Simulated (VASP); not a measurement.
Write the native input for VASP 6.6.1 that does the following.

```yaml
Task: single point
Functional: PBE
Potentials_or_basis: VASP PAW PBE potentials, release 64 (W_sv, O, S)
Cutoff: 520 eV
k_mesh: 6 × 6 × 1
Occupations: gaussian, width 0.01 eV
Spin: non-collinear spin, zero start, spin-orbit coupling
Starting_moments: "[[0.0, 0.0, 0.0], [0.0, 0.0, 0.0], [0.0, 0.0, 0.0]] μB"
Dipole_correction: yes
Further_INCAR_settings: ALGO = Normal; EDIFF = 1e-06; NBANDS = 39
```

The structure of WSO lies in POSCAR:

```
WSO
1.0
    2.9920703912      0.0000000000      0.0000000000
   -1.4960351956      2.5912089687      0.0000000000
    0.0000000000      0.0000000000     30.2124244000
W O S
1 1 1
Direct
    0.3333333333      0.6666666667      0.3030705986
    0.6666666667      0.3333333333      0.3412662347
    0.6666666667      0.3333333333      0.2493352415
```

One way to write it, as run:

INCAR

```
  PREC = Accurate
  ENCUT = 520
  EDIFF = 1E-6
  ISMEAR = 0
  SIGMA = 0.01
  LREAL = F
  LASPH = T
  NELM = 150
  ALGO = Normal
  ISIF = 2
  LWAVE = F
  LCHARG = T
  LNONCOLLINEAR = T
  MAGMOM = 0 0 0 0 0 0 0 0 0
  LORBIT = 11
  LSORBIT = T
  GGA_COMPAT = F
  LORBMOM = T
  LMAXMIX = 4
  LDIPOL = T
  IDIPOL = 3
  DIPOL = 0.5 0.5 0.298
  GGA = PE
  LVHAR = T
  LVACPOTAV = T
  NBANDS = 39
```

KPOINTS

```
Automatic mesh
0
Gamma
  6 6 1
```

Potentials or basis: VASP PAW PBE potentials, release 64 (W_sv, O, S).

Launch:

```console
$ cat potpaw_PBE.64/W_sv/POTCAR potpaw_PBE.64/O/POTCAR potpaw_PBE.64/S/POTCAR > POTCAR
$ mpirun -np 1 vasp_ncl > vasp.out
```

Results of the run:

```json
{"Largest force": "0.544 eV/Å", "Net moment": "0.00 μB per cell", "Valence electrons inside the program's atomic spheres": "W 12.04; O 4.99; S 3.75"}
```

Caveat: the k points lie up to 0.40 Å⁻¹ apart.

Wall time 16 min on 1 thread of Intel Xeon 8259CL, on a shared host, peak memory 0.96 GiB.
